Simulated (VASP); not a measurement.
# SnO (Cmc2_1) in VASP: single point with LDA

Aim: the single point of SnO with LDA.

Everything below comes from runs of VASP 6.6.1. Logs are shortened: lines on timing, memory, paths and dates and some standing lists are left out, and cuts for length are marked.

### 1 The cell of the first run

Symmetry: Cmc2_1, No. 36, orthorhombic system. The conventional cell has a = 4.509 Å, b = 5.566 Å, c = 12.174 Å, α = 90.00°, β = 90.00°, γ = 90.00°. Within 2.9 Å of Sn (site symmetry m) lie 4 O at 2.18 to 2.43 Å. Within 2.9 Å of Sn (site symmetry m) lie 4 O at 2.18 to 2.43 Å. O (site symmetry m) has 4 Sn at 2.18 to 2.43 Å and 3 O at 2.77 to 2.78 Å within 2.9 Å. O (site symmetry m) has 4 Sn at 2.18 to 2.43 Å and 3 O at 2.77 to 2.78 Å within 2.9 Å.

### 2 Single point, LDA

INCAR reads:

```
PREC     = Accurate       # precision mode
ENCUT    = 600            # plane-wave cutoff, eV
EDIFF    = 1E-6           # SCF threshold, eV
ISMEAR   = 0              # smearing method
SIGMA    = 0.1            # smearing width, eV
LREAL    = False          # projectors in reciprocal space
LASPH    = True           # aspherical terms in the spheres
NELM     = 120            # most SCF steps
ALGO     = Normal         # electronic algorithm
ISIF     = 2              # what is computed and relaxed
LWAVE    = False          # write WAVECAR
LCHARG   = False          # write CHGCAR
NBANDS   = 50             # bands
GGA_COMPAT= False
```

KPOINTS reads:

```
Automatic mesh
0
Gamma
  6 6 2
```

POSCAR reads:

```
SnO
1.0
    2.2545110000     -2.7828490000      0.0000000000
    2.2545110000      2.7828490000      0.0000000000
    0.0000000000      0.0000000000     12.1736180000
Sn O
4 4
Direct
    0.0277860000      0.9722140000      0.0001710000
    0.9722140000      0.0277860000      0.5001710000
    0.3764360000      0.6235640000      0.2292780000
    0.6235640000      0.3764360000      0.7292780000
    0.4072930000      0.5927070000      0.0505460000
    0.5927070000      0.4072930000      0.5505460000
    0.9952520000      0.0047480000      0.1784640000
    0.0047480000      0.9952520000      0.6784640000
```

Potentials or basis: VASP PAW LDA potentials, release 64 (Sn_d, O).

Launch:

```console
$ cat potpaw_LDA.64/Sn_d/POTCAR potpaw_LDA.64/O/POTCAR > POTCAR
$ mpirun -np 1 vasp_std > vasp.out
```

OUTCAR:

```text
PREC = Accurate
   ENCUT = 600
   EDIFF = 1E-6
   ISMEAR = 0
   LREAL = False
   LASPH = True
   NELM = 120
   ISIF = 2

 ion  position               nearest neighbor table
   1  0.028  0.972  0.000-   7 2.18   5 2.20   5 2.43   5 2.43   3 3.40   3 3.68   3 3.68
   2  0.972  0.028  0.500-   8 2.18   6 2.20   6 2.43   6 2.43   4 3.40   4 3.68   4 3.68
   3  0.376  0.624  0.229-   5 2.18   7 2.21   7 2.43   7 2.43   1 3.40   1 3.68   1 3.68
   4  0.624  0.376  0.729-   6 2.18   8 2.21   8 2.43   8 2.43   2 3.40   2 3.68   2 3.68
   5  0.407  0.593  0.051-   3 2.18   1 2.20   1 2.43   1 2.43
   6  0.593  0.407  0.551-   4 2.18   2 2.20   2 2.43   2 2.43
   7  0.995  0.005  0.178-   1 2.18   3 2.21   3 2.43   3 2.43
   8  0.005  0.995  0.678-   2 2.18   4 2.21   4 2.43   4 2.43

  LATTYP: Found a base centered orthorhombic cell.
 ALAT       =     4.5090220000
 B/A-ratio  =     1.2343470491
 C/A-ratio  =     2.6998355741

  Lattice vectors:

 A1 = (   2.2545110000,  -2.7828490000,   0.0000000000)
 A2 = (   2.2545110000,   2.7828490000,   0.0000000000)
 A3 = (   0.0000000000,   0.0000000000,  12.1736180000)

Analysis of symmetry for initial positions (statically):
=====================================================================
 Subroutine PRICEL returns:
 Original cell was already a primitive cell.

 Routine SETGRP: Setting up the symmetry group for a
 base centered orthorhombic supercell.

 Subroutine GETGRP returns: Found  4 space group operations
 (whereof  2 operations were pure point group operations)
 out of a pool of  8 trial point group operations.

The static configuration has the point symmetry C_1h.
 The point group associated with its full space group is C_2v.

Analysis of symmetry for dynamics (positions and initial velocities):
=====================================================================
 Subroutine PRICEL returns:
 Original cell was already a primitive cell.

 Routine SETGRP: Setting up the symmetry group for a
 base centered orthorhombic supercell.

 Subroutine GETGRP returns: Found  4 space group operations
 (whereof  2 operations were pure point group operations)
 out of a pool of  8 trial point group operations.

The dynamic configuration has the point symmetry C_1h.
 The point group associated with its full space group is C_2v.

 Subroutine INISYM returns: Found  4 space group operations
 (whereof  2 operations are pure point group operations),
 and found     1 'primitive' translations

----------------------------------------------------------------------------------------

                                     Primitive cell

  volume of cell :     152.7537

  direct lattice vectors                    reciprocal lattice vectors
     2.254511000 -2.782849000  0.000000000     0.221777583 -0.179671984  0.000000000
     2.254511000  2.782849000  0.000000000     0.221777583  0.179671984  0.000000000
     0.000000000  0.000000000 12.173618000     0.000000000  0.000000000  0.082144848

  length of vectors
     3.581489691  3.581489691 12.173618000     0.285424803  0.285424803  0.082144848

  position of ions in fractional coordinates (direct lattice)
     0.027786000  0.972214000  0.000171000
     0.972214000  0.027786000  0.500171000
     0.376436000  0.623564000  0.229278000
     0.623564000  0.376436000  0.729278000
     0.407293000  0.592707000  0.050546000
     0.592707000  0.407293000  0.550546000
     0.995252000  0.004748000  0.178464000
     0.004748000  0.995252000  0.678464000

  ion indices of the primitive-cell ions
   primitive index   ion index
                 1           1
                 2           2
                 3           3
                 4           4
                 5           5
                 6           6
                 7           7
                 8           8

----------------------------------------------------------------------------------------

 KPOINTS: Automatic mesh

Automatic generation of k-mesh.
 Grid dimensions read from file:
 generate k-points for:    6    6    2

 Generating k-lattice:

  Cartesian coordinates                     Fractional coordinates (reciprocal lattice)
     0.036962930 -0.029945331  0.000000000     0.166666667 -0.000000000  0.000000000
     0.036962930  0.029945331  0.000000000    -0.000000000  0.166666667  0.000000000
     0.000000000  0.000000000  0.041072424     0.000000000  0.000000000  0.500000000

  Length of vectors
     0.047570800  0.047570800  0.041072424

  Shift w.r.t. Gamma in fractional coordinates (k-lattice)
     0.000000000  0.000000000  0.000000000

 Subroutine IBZKPT returns following result:
 ===========================================

 Found     26 irreducible k-points:

 Following reciprocal coordinates:
            Coordinates               Weight
  0.000000  0.000000  0.000000      1.000000
  0.166667  0.000000  0.000000      4.000000
  0.333333  0.000000  0.000000      4.000000
  0.500000  0.000000  0.000000      2.000000
  0.166667  0.166667  0.000000      2.000000
  0.333333  0.166667  0.000000      4.000000
[... 16 lines left out ...]
  0.333333  0.333333  0.500000      2.000000
  0.500000  0.333333  0.500000      4.000000
 [... further k-points ...]
   k-points           NKPTS =     26   k-points in BZ     NKDIM =     26   number of bands    NBANDS=     50
   number of dos      NEDOS =    301   number of ions     NIONS =      8
   total plane-waves  NPLWV =  88200
   dimension x,y,z NGX =    30 NGY =   30 NGZ =   98
   dimension x,y,z NGXF=    60 NGYF=   60 NGZF=  196
   ions per type =               4   4
   NGX,Y,Z   is equivalent  to a cutoff of  13.93, 13.93, 13.38 a.u.
   NGXF,Y,Z  is equivalent  to a cutoff of  27.85, 27.85, 26.77 a.u.
 SYSTEM =  unknown system
   PREC   = accura    normal or accurate (medium, high low for compatibility)
   ISTART =      0    job   : 0-new  1-cont  2-samecut
   ICHARG =      2    charge: 1-file 2-atom 10-const
   ISPIN  =      1    spin polarized calculation?
   LNONCOLLINEAR =      F non collinear calculations
   LSORBIT =      F    spin-orbit coupling
   LASPH  =      T    aspherical Exc in radial PAW
   ENCUT  =  600.0 eV  44.10 Ry    6.64 a.u.   7.15  7.15 24.31*2*pi/ulx,y,z
   NELM   =    120;   NELMIN=  2; NELMDL= -5     # of ELM steps
   EDIFF  = 0.1E-05   stopping-criterion for ELM
   LREAL  =      F    real-space projection
   EDIFFG = 0.1E-04   stopping-criterion for IOM
   NSW    =      0    number of steps for IOM
   IBRION =     -1    ionic relax: 0-MD 1-quasi-New 2-CG
   NFREE  =      0    steps in history (QN), initial steepest desc. (CG)
   ISIF   =      2    stress and relaxation
   ISYM   =      2    0-nonsym 1-usesym 2-fastsym
   POTIM  = 0.5000    time-step for ionic-motion
   TEBEG  =    0.0;   TEEND  =   0.0 temperature during run
   PSTRESS=    0.0 pullay stress
   NELECT =      80.0000    total number of electrons
   NUPDOWN=      -1.0000    fix difference up-down
   EMIN   =  10.00;   EMAX   =-10.00  energy-range for DOS
   EFERMI =   0.00;   METHOD = LEGACY
   ISMEAR =     0;   SIGMA  =   0.10  broadening in eV -4-tet -1-fermi 0-gaus
   EFERMI_NEDOS =   21; number of points for ismear=-14 and -15
   IALGO  =     38    algorithm
   IMIX   =      4    mixing-type and parameters
     AMIX     =   0.40;   BMIX     =  1.00
     AMIX_MAG =   1.60;   BMIX_MAG =  1.00
  volume/ion in A,a.u.               =      19.09       128.85
  Fermi-wavevector in a.u.,A,eV,Ry     =   1.319596  2.493675 23.692276  1.741333
  Thomas-Fermi vector in A             =   2.449483
   LORBIT       =      0    0 simple, 1 ext, 2 COOP (PROOUT), +10 PAW based schemes
   GGA     = CA    functional components
   LHFCALC =     F    Hartree Fock is set to
   AEXX    =    0.0000 exact exchange contribution
   IVDW    =     0    specifies the selected vdW correction
   LEPSILON=     F    determine dielectric tensor
   LRPA    =     F    only Hartree local field effects (RPA)
 non-spin polarized calculation
 Gauss-broadening in eV      SIGMA  =   0.10
  energy-cutoff  :      600.00
  volume of cell :      152.75
 maximum number of plane-waves:      5132
 NGX is ok and might be reduce to    30

 number of electron      80.0000003 magnetization

 Free energy of the ion-electron system (eV)
  ---------------------------------------------------
  ext. energy  EPLUGINS =         0.00000000
  ---------------------------------------------------
  free energy    TOTEN  =       -50.04322812 eV

  energy without entropy =      -50.04322812  energy(sigma->0) =      -50.04322812

 E-fermi :   5.5189     XC(G=0): -10.2407

 val. band max:        5.0161207615   @ k =   0.0000   0.0000   0.0000
 cond. band min:       6.4601069777   @ k =   0.3333   0.0000   0.0000
 fundamental gap:      1.4439862162
 Fermi energy:         5.5188507216

 k-point     1 :       0.0000    0.0000    0.0000
  band No.  band energies     occupation
      1     -15.8126      2.00000
      2     -15.8092      2.00000
      3     -15.6687      2.00000
      4     -15.6682      2.00000
      5     -15.6437      2.00000
      6     -15.6432      2.00000
[... 42 lines left out ...]
     49      11.9608      0.00000
     50      11.9984      0.00000

 k-point     2 :       0.1667    0.0000    0.0000
  band No.  band energies     occupation
      1     -15.8202      2.00000
      2     -15.8182      2.00000
      3     -15.6591      2.00000
      4     -15.6582      2.00000
      5     -15.6333      2.00000
      6     -15.6307      2.00000
[... 42 lines left out ...]
     49      11.7017      0.00000
     50      11.9154      0.00000

 k-point     3 :       0.3333    0.0000    0.0000
  band No.  band energies     occupation
      1     -15.8389      2.00000
      2     -15.8360      2.00000
      3     -15.6985      2.00000
      4     -15.6971      2.00000
      5     -15.6070      2.00000
      6     -15.6059      2.00000
[... 1102 lines left out ...]
     49      11.1771      0.00000
     50      11.1773      0.00000

 k-point    24 :       0.5000    0.3333    0.5000
  band No.  band energies     occupation
      1     -15.8805      2.00000
      2     -15.8805      2.00000
      3     -15.8347      2.00000
      4     -15.8347      2.00000
      5     -15.5799      2.00000
      6     -15.5799      2.00000
[... 42 lines left out ...]
     49      10.8795      0.00000
     50      10.8795      0.00000

 [... further k-points ...]

------------------------ aborting loop because EDIFF is reached ----------------------------------------

  FORCE on cell =-STRESS in cart. coord.  units (eV):
  Direction    XX          YY          ZZ          XY          YZ          ZX
  --------------------------------------------------------------------------------------
  -------------------------------------------------------------------------------------
  Total       -6.2282576     -5.7819052     -5.6044341      0.0000000      0.0000000      0.0000000
  in kB      -65.3259125    -60.6442857    -58.7828557      0.0000000      0.0000000      0.0000000
  external PRESSURE =     -61.5843513 kB  Pullay stress =       0.0000000 kB

 VOLUME and BASIS-vectors are now :
 -----------------------------------------------------------------------------
  energy-cutoff  :      600.00
  volume of cell :      152.75
      direct lattice vectors                 reciprocal lattice vectors
     2.254511000 -2.782849000  0.000000000     0.221777583 -0.179671984  0.000000000
     2.254511000  2.782849000  0.000000000     0.221777583  0.179671984  0.000000000
     0.000000000  0.000000000 12.173618000     0.000000000  0.000000000  0.082144848

 POSITION                                       TOTAL-FORCE (eV/Angst)
 -----------------------------------------------------------------------------------
      2.25451      2.62820      0.00208         0.000000     -0.113430      0.615324
      2.25451     -2.62820      6.08889         0.000000      0.113430      0.615324
      2.25451      0.68772      2.79114         0.000000      0.123463     -0.631080
      2.25451     -0.68772      8.87795         0.000000     -0.123463     -0.631080
      2.25451      0.51598      0.61533         0.000000      0.174085      0.213100
      2.25451     -0.51598      6.70214         0.000000     -0.174085      0.213100
      2.25451     -2.75642      2.17255         0.000000     -0.189981     -0.197344
      2.25451      2.75642      8.25936         0.000000      0.189981     -0.197344
 -----------------------------------------------------------------------------------
    total drift:                                0.000000     -0.000000      0.000414

  FREE ENERGIE OF THE ION-ELECTRON SYSTEM (eV)
  ---------------------------------------------------
  free  energy   TOTEN  =       -50.0432281168 eV

  energy  without entropy=      -50.0432281168  energy(sigma->0) =      -50.04322812
```

Wall time 6 min (1 thread of Oxide Virtual Turin-like, shared host); peak memory 0.3 GiB.

Results:

```
Free energy            : -50.0432 eV
Pressure               : -6.2 GPa
Largest force          : 0.643 eV/Å
Band gap on the k mesh : 1.44 eV (least direct gap 1.82 eV)
```

Forces in eV/Å, atoms in the order of the input:
```
Sn   0.000 -0.113  0.615
Sn   0.000  0.113  0.615
Sn   0.000  0.123 -0.631
Sn   0.000 -0.123 -0.631
O    0.000  0.174  0.213
O    0.000 -0.174  0.213
O    0.000 -0.190 -0.197
O    0.000  0.190 -0.197
```

Stress tensor (GPa, compression positive):
```
-6.53  0.00  0.00
 0.00 -6.06  0.00
 0.00  0.00 -5.88
```

Caveat: the cell stands under tension; spin-orbit coupling is left out, which moves the levels of the heavy elements.
